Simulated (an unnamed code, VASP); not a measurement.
Two plane-wave programs on SiO2

POSCAR

```
SiO2
1.0
    0.0000000000      2.3493018701      2.3493018701
    2.3493018701      0.0000000000      2.3493018701
    2.3493018701      2.3493018701      0.0000000000
Si O
1 2
Direct
    0.0000000000      0.0000000000      0.0000000000
    0.2500000000      0.2500000000      0.2500000000
    0.7500000000      0.7500000000      0.7500000000
```

Contents of INCAR.step1:

```
PREC     = Accurate       # precision mode
ENCUT    = 520            # plane-wave cutoff, eV
ISMEAR   = 0              # smearing method
SIGMA    = 0.01           # smearing width, eV
LREAL    = False          # projectors in reciprocal space
LASPH    = True           # aspherical terms in the spheres
NELM     = 80             # most SCF steps
NBANDS   = 15             # bands
GGA      = PE             # functional
ALGO     = Normal         # electronic algorithm
EDIFF    = 1E-4           # SCF threshold, eV
LWAVE    = True           # write WAVECAR
LCHARG   = False          # write CHGCAR
```

The input INCAR.step2:

```
PREC     = Accurate       # precision mode
ENCUT    = 520            # plane-wave cutoff, eV
EDIFF    = 1E-6           # SCF threshold, eV
ISMEAR   = 0              # smearing method
SIGMA    = 0.01           # smearing width, eV
LREAL    = False          # projectors in reciprocal space
LASPH    = True           # aspherical terms in the spheres
NELM     = 80             # most SCF steps
ALGO     = Normal         # electronic algorithm
ISIF     = 2              # what is computed and relaxed
LWAVE    = False          # write WAVECAR
LCHARG   = False          # write CHGCAR
METAGGA  = R2SCAN         # meta-GGA
LMIXTAU  = True         
NBANDS   = 15             # bands
ISTART   = 1
```

File KPOINTS:

```
regular mesh
0
Gamma
  10 10 10
```

Input for the unnamed code:

```yaml
crystal:
  lattice:
    - [0.0, 2.3493018701, 2.3493018701]
    - [2.3493018701, 0.0, 2.3493018701]
    - [2.3493018701, 2.3493018701, 0.0]
  atoms:
    - { symbol: Si, position: [0.0, 0.0, 0.0] }
    - { symbol: O, position: [0.25, 0.25, 0.25] }
    - { symbol: O, position: [0.75, 0.75, 0.75] }
kpoints:
  mp_grid: { grid: [10, 10, 10] }
  band_path:
    path:
      - [0.0, 0.0, 0.0]
      - [0.5, 0.0, 0.5]
      - [0.625, 0.25, 0.625]
      - [0.375, 0.375, 0.75]
      - [0.5, 0.5, 0.5]
      - [0.5, 0.25, 0.75]
    npoints: 1
hamiltonian:
  xc: r2scan
scf:
  occupations: { method: fixed }
  n_extra_bands: 4
output:
  forces: true
  stress: true
  eigenvalues: true
```

Change from the starting cell: hydrostatic strain +3.8%.

Alike in both runs: task single point; functional r2SCAN; k mesh 10 × 10 × 10; no spin polarisation.

|  | VASP | unnamed code |
| --- | --- | --- |
| version | VASP 6.6.1 | unnamed code |
| potentials or method | VASP PAW PBE potentials, release 64 (Si, O) | plane waves, PAW |
| plane-wave cutoff (eV) | 520 | 500 |
| occupations | gaussian, width 0.01 eV | fixed |
| valence electrons in the cell | 16 | 16 |

The unnamed code gave:

```
gap on the k mesh at the Fermi level (eV) : 1.41
pressure (GPa)                            : -26.6
```

Q: Estimate VASP's values.

A: gap on the k mesh at the Fermi level (eV): 1.40; pressure (GPa): -26.2.

VASP's potentials were made for PBE, not for r2SCAN.
